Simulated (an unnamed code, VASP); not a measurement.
**Two plane-wave programs on Hf3N2**

POSCAR

```
Hf3N2
1.0
    1.5994260774      0.9234290764      7.7548432223
   -1.5994260774      0.9234290764      7.7548432223
    0.0000000000     -1.8468581527      7.7548432223
Hf N
3 2
Direct
    0.7794186600      0.7794186600      0.7794186600
    0.2205813400      0.2205813400      0.2205813400
    0.0000000000      0.0000000000      0.0000000000
    0.6119155300      0.6119155300      0.6119155300
    0.3880844700      0.3880844700      0.3880844700
```

INCAR.step1

```
ALGO = Normal ; EDIFF = 1E-4
ENCUT = 600 ; GGA = PE
ISMEAR = 0 ; LASPH = True
LCHARG = False ; LREAL = False
LWAVE = True ; NELM = 60
PREC = Accurate ; SIGMA = 0.1
```

The input INCAR.step2:

```
ALGO = Normal ; EDIFF = 1E-7
EDIFFG = -0.01 ; ENCUT = 600
IBRION = 2 ; ISIF = 3
ISMEAR = 0 ; ISTART = 1
LASPH = True ; LCHARG = False
LMIXTAU = True ; LREAL = False
LWAVE = False ; METAGGA = R2SCAN
NELM = 60 ; NSW = 80
PREC = Accurate ; SIGMA = 0.1
```

Contents of KPOINTS:

```
k-points
0
Gamma
  6 6 6
```

Input for the unnamed code:

```yaml
crystal:
  lattice:
    - [1.5994260774, 0.9234290764, 7.7548432223]
    - [-1.5994260774, 0.9234290764, 7.7548432223]
    - [0.0, -1.8468581527, 7.7548432223]
  atoms:
    - { symbol: Hf, position: [0.77941866, 0.77941866, 0.77941866] }
    - { symbol: Hf, position: [0.22058134, 0.22058134, 0.22058134] }
    - { symbol: Hf, position: [0.0, 0.0, 0.0] }
    - { symbol: "N", position: [0.61191553, 0.61191553, 0.61191553] }
    - { symbol: "N", position: [0.38808447, 0.38808447, 0.38808447] }
basis:
  ecutwfc: 500
kpoints:
  mp_grid: { grid: [6, 6, 6] }
hamiltonian:
  xc: r2scan
scf:
  occupations: { method: gaussian, width: 0.1 }
output:
  forces: true
  stress: true
  eigenvalues: true
relax:
  adjacent_minimum: "off"
  f_tol: 0.01
  max_steps: 60
  cell: { stress_tol: 0.05 }
```

Alike in both runs: task relaxation of cell and atoms; functional r2SCAN; k mesh 6 × 6 × 6; occupations gaussian, width 0.1 eV; no spin polarisation.

|  | VASP | unnamed code |
| --- | --- | --- |
| version | VASP 6.6.1 | unnamed code |
| potentials or method | VASP PAW PBE potentials, release 64 (Hf_pv, N) | scalar-relativistic, plane waves, PAW |
| plane-wave cutoff (eV) | 600 | 500 |
| valence electrons in the cell | 40 | 88 |

The unnamed code gave:

```
gap on the k mesh at the Fermi level, each at its own relaxed structure (eV)  : none
relaxed volume (Å³/atom)                                                      : 13.85
relaxed length of the cell vector where the two differ most in proportion (Å) : 7.985
```

Task: What did VASP give for the same quantities?

Result: gap on the k mesh at the Fermi level, each at its own relaxed structure (eV): none; relaxed volume (Å³/atom): 13.75; relaxed length of the cell vector where the two differ most in proportion (Å): 7.966.

VASP's potentials were made for PBE, not for r2SCAN. A gap of «none» marks a metal or a gap that the smearing closes. VASP's potentials hold 40 valence electrons a cell and the unnamed code's 88, so a difference there can come from the potentials and not from the codes.

The k mesh is coarse, so the values compare programs but aren't converged. Neither program's run includes spin-orbit coupling.

Run times:

- unnamed code: 175 s of wall time on 1 thread of an Intel Xeon at 2.5 GHz (Skylake/Cascade Lake), started by `dft run input.yaml --threads 1 --pin off --max-ram 2560MiB --backend cpu --events-out ev --progress --plain --runs-dir out`.

Each run was timed once on a host shared with other jobs, which can slow it. The unnamed code's time covers its whole relaxation, of 6 steps. The unnamed code was a development build. These times show the scale of the cost.
